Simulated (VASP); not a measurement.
# MoSeS in VASP: single point with PBEsol+D4

Aim: the single point of MoSeS with PBEsol+D4.

Program: VASP 6.6.1. These are calculated values, not measurements. Logs are shortened: lines on timing, memory, paths and dates and some standing lists are left out, and cuts for length are marked.

### Step 1. The cell of the first run

The cell holds a slab with vacuum, 3 atoms: a = 3.211 Å, b = 3.211 Å, c = 25.980 Å, α = 90.00°, β = 90.00°, γ = 120.00°.

### Step 2. Single point, PBEsol+D4

Input file INCAR:

```
PREC = Accurate
ENCUT = 400
EDIFF = 1E-6
ISMEAR = 0
SIGMA = 0.04
LREAL = F
LASPH = T
NELM = 120
ALGO = Normal
ISIF = 2
LWAVE = F
LCHARG = F
LDIPOL = T
IDIPOL = 3
DIPOL = 0.5 0.5 0.356
GGA = PS
IVDW = 13
NBANDS = 20
GGA_COMPAT = F
NELMDL = -8
```

Input file KPOINTS:

```
Automatic mesh
0
Gamma
  12 12 1
```

Input file POSCAR:

```
MoSeS
1.0
    3.2110325023      0.0000000000      0.0000000000
   -1.6055162512      2.7808357194      0.0000000000
    0.0000000000      0.0000000000     25.9800000000
S Mo Se
1 1 1
Direct
    0.6666666667      0.3333333333      0.2953773233
    0.3333333333      0.6666666667      0.3538610921
    0.6666666667      0.3333333333      0.4188793719
```

Potentials or basis: VASP PAW PBE potentials, release 64 (S, Mo_sv, Se).

On the command line:

```sh
$ cat potpaw_PBE.64/S/POTCAR potpaw_PBE.64/Mo_sv/POTCAR potpaw_PBE.64/Se/POTCAR > POTCAR
$ mpirun -np 1 vasp_std > vasp.out
```

OUTCAR:

```text
PREC = Accurate
   ENCUT = 400
   EDIFF = 1E-6
   ISMEAR = 0
   LREAL = F
   LASPH = T
   NELM = 120
   ISIF = 2
   GGA = PS
   IVDW = 13
   NELMDL = -8

 ion  position               nearest neighbor table
   1  0.667  0.333  0.295-   2 2.40   2 2.40   2 2.40
   2  0.333  0.667  0.354-   1 2.40   1 2.40   1 2.40   3 2.51   3 2.51   3 2.51
   3  0.667  0.333  0.419-   2 2.51   2 2.51   2 2.51

  LATTYP: Found a hexagonal cell.
 ALAT       =     3.2110325023
 C/A-ratio  =     8.0908555056

  Lattice vectors:

 A1 = (   3.2110325023,   0.0000000000,   0.0000000000)
 A2 = (  -1.6055162512,   2.7808357194,   0.0000000000)
 A3 = (   0.0000000000,   0.0000000000,  25.9800000000)

Analysis of symmetry for initial positions (statically):
=====================================================================
 Subroutine PRICEL returns:
 Original cell was already a primitive cell.

 Routine SETGRP: Setting up the symmetry group for a
 hexagonal supercell.

 Subroutine GETGRP returns: Found  6 space group operations
 (whereof  6 operations were pure point group operations)
 out of a pool of 24 trial point group operations.

The static configuration has the point symmetry C_3v.

Analysis of symmetry for dynamics (positions and initial velocities):
=====================================================================
 Subroutine PRICEL returns:
 Original cell was already a primitive cell.

 Routine SETGRP: Setting up the symmetry group for a
 hexagonal supercell.

 Subroutine GETGRP returns: Found  6 space group operations
 (whereof  6 operations were pure point group operations)
 out of a pool of 24 trial point group operations.

The dynamic configuration has the point symmetry C_3v.

 Subroutine INISYM returns: Found  6 space group operations
 (whereof  6 operations are pure point group operations),
 and found     1 'primitive' translations

----------------------------------------------------------------------------------------

                                     Primitive cell

  volume of cell :     231.9846

  direct lattice vectors                    reciprocal lattice vectors
     3.211032502  0.000000000  0.000000000     0.311426309  0.179802063  0.000000000
    -1.605516251  2.780835719  0.000000000     0.000000000  0.359604127  0.000000000
     0.000000000  0.000000000 25.980000000     0.000000000  0.000000000  0.038491147

[... 83 lines left out ...]
   IBRION =     -1    ionic relax: 0-MD 1-quasi-New 2-CG
   NFREE  =      0    steps in history (QN), initial steepest desc. (CG)
   ISIF   =      2    stress and relaxation
   ISYM   =      2    0-nonsym 1-usesym 2-fastsym
   POTIM  = 0.5000    time-step for ionic-motion
   TEBEG  =    0.0;   TEEND  =   0.0 temperature during run
   PSTRESS=    0.0 pullay stress
   NELECT =      26.0000    total number of electrons
   NUPDOWN=      -1.0000    fix difference up-down
   EMIN   =  10.00;   EMAX   =-10.00  energy-range for DOS
   EFERMI =   0.00;   METHOD = LEGACY
   ISMEAR =     0;   SIGMA  =   0.04  broadening in eV -4-tet -1-fermi 0-gaus
   EFERMI_NEDOS =   21; number of points for ismear=-14 and -15
   IALGO  =     38    algorithm
   IMIX   =      4    mixing-type and parameters
     AMIX     =   0.40;   BMIX     =  1.00
     AMIX_MAG =   1.60;   BMIX_MAG =  1.00
  volume/ion in A,a.u.               =      77.33       521.84
  Fermi-wavevector in a.u.,A,eV,Ry     =   0.789307  1.491575  8.476515  0.623006
  Thomas-Fermi vector in A             =   1.894423
   LORBIT       =      0    0 simple, 1 ext, 2 COOP (PROOUT), +10 PAW based schemes
   GGA     = PS    functional components
   LHFCALC =     F    Hartree Fock is set to
   AEXX    =    0.0000 exact exchange contribution
   IVDW    =    13    specifies the selected vdW correction
   LEPSILON=     F    determine dielectric tensor
   LRPA    =     F    only Hartree local field effects (RPA)
 non-spin polarized calculation
 Gauss-broadening in eV      SIGMA  =   0.04
  energy-cutoff  :      400.00
  volume of cell :      231.98
 maximum number of plane-waves:      4244
 NGX is ok and might be reduce to    24
   NGX = 11   NGY = 11   NGZ = 85

 dipolmoment           0.000000      0.000000      0.000016 electrons x Angstroem

 number of electron      26.0000001 magnetization

 dipolmoment           0.000000      0.000000     -0.034480 electrons x Angstroem

 Free energy of the ion-electron system (eV)
  ---------------------------------------------------
  ext. energy  EPLUGINS =         0.00000000
  ---------------------------------------------------
  free energy    TOTEN  =       -22.47936645 eV

  energy without entropy =      -22.47936645  energy(sigma->0) =      -22.47936645

 E-fermi :  -2.5689     XC(G=0):  -3.0411

 val. band max:       -2.7459875969   @ k =   0.3333   0.3333   0.0000
 cond. band min:      -1.0765116741   @ k =   0.3333   0.3333   0.0000
 fundamental gap:      1.6694759228
 Fermi energy:        -2.5688726187

 k-point     1 :       0.0000    0.0000    0.0000
  band No.  band energies     occupation
      1     -63.4027      2.00000
      2     -37.6172      2.00000
      3     -37.3854      2.00000
      4     -37.3854      2.00000
      5     -17.0959      2.00000
      6     -15.7114      2.00000
[... 426 lines left out ...]
     19       4.4656      0.00000
     20       6.7160      0.00000

------------------------ aborting loop because EDIFF is reached ----------------------------------------

 vacuum level on the upper side and lower side of the slab       (xc-potential included)        -0.351         0.333

  DFT-D4 for vdW energy calculation

  Edisp (eV):   -0.53356

  FORCE on cell =-STRESS in cart. coord.  units (eV):
  Direction    XX          YY          ZZ          XY          YZ          ZX
  --------------------------------------------------------------------------------------
  -------------------------------------------------------------------------------------
  Total      -0.71652    -0.71652     0.04864     0.00000     0.00000     0.00000
  in kB      -4.94854    -4.94854     0.33594     0.00000     0.00000     0.00000
  external pressure =       -3.19 kB  Pullay stress =        0.00 kB

 VOLUME and BASIS-vectors are now :
 -----------------------------------------------------------------------------
  energy-cutoff  :      400.00
  volume of cell :      231.98
      direct lattice vectors                 reciprocal lattice vectors
     3.211032502  0.000000000  0.000000000     0.311426309  0.179802063  0.000000000
    -1.605516251  2.780835719  0.000000000     0.000000000  0.359604127  0.000000000
     0.000000000  0.000000000 25.980000000     0.000000000  0.000000000  0.038491147

 POSITION                                       TOTAL-FORCE (eV/Angst)
 -----------------------------------------------------------------------------------
      1.60552      0.92695      7.67390         0.000000     -0.000000     -0.004253
     -0.00000      1.85389      9.19331        -0.000000      0.000000     -0.083133
      1.60552      0.92695     10.88249        -0.000000      0.000000      0.087385
 -----------------------------------------------------------------------------------
    total drift:                                0.000000      0.000000      0.000663

  FREE ENERGIE OF THE ION-ELECTRON SYSTEM (eV)
  ---------------------------------------------------
  free  energy   TOTEN  =       -23.0129258458 eV

  energy  without entropy=      -23.0129258458  energy(sigma->0) =      -23.01292585

 vacuum level on the upper side and lower side of the slab         2.581         3.281
```

Wall time 2 min (1 thread of Intel Xeon 8481C, shared host); peak memory 0.32 GiB.

What came out:

```
Free energy                : -23.0129 eV
Largest force              : 0.087 eV/Å
Band gap on the k mesh     : 1.67 eV
Dispersion energy per atom : -0.178 eV
```

Forces on the atoms (eV/Å):
```
S    0.000  0.000 -0.004
Mo   0.000  0.000 -0.083
Se   0.000  0.000  0.087
```

Levels at points of the mesh, in eV from the valence-band top:
| k point | band 9 | band 10 | band 11 | band 12 | band 13 | band 14 | band 15 | band 16 | band 17 | band 18 |
| --- | --- | --- | --- | --- | --- | --- | --- | --- | --- | --- |
| (0.00, 0.00, 0.00) | -2.49 | -1.94 | -1.19 | -1.19 | -0.03 | 2.94 | 2.94 | 3.33 | 3.33 | 4.90 |
| (0.50, 0.00, 0.00) | -3.98 | -3.02 | -1.89 | -0.69 | -0.64 | 2.22 | 2.64 | 3.80 | 4.38 | 5.89 |

Caveat: the PAW data sets were made with another functional, which shifts forces and pressure a little.
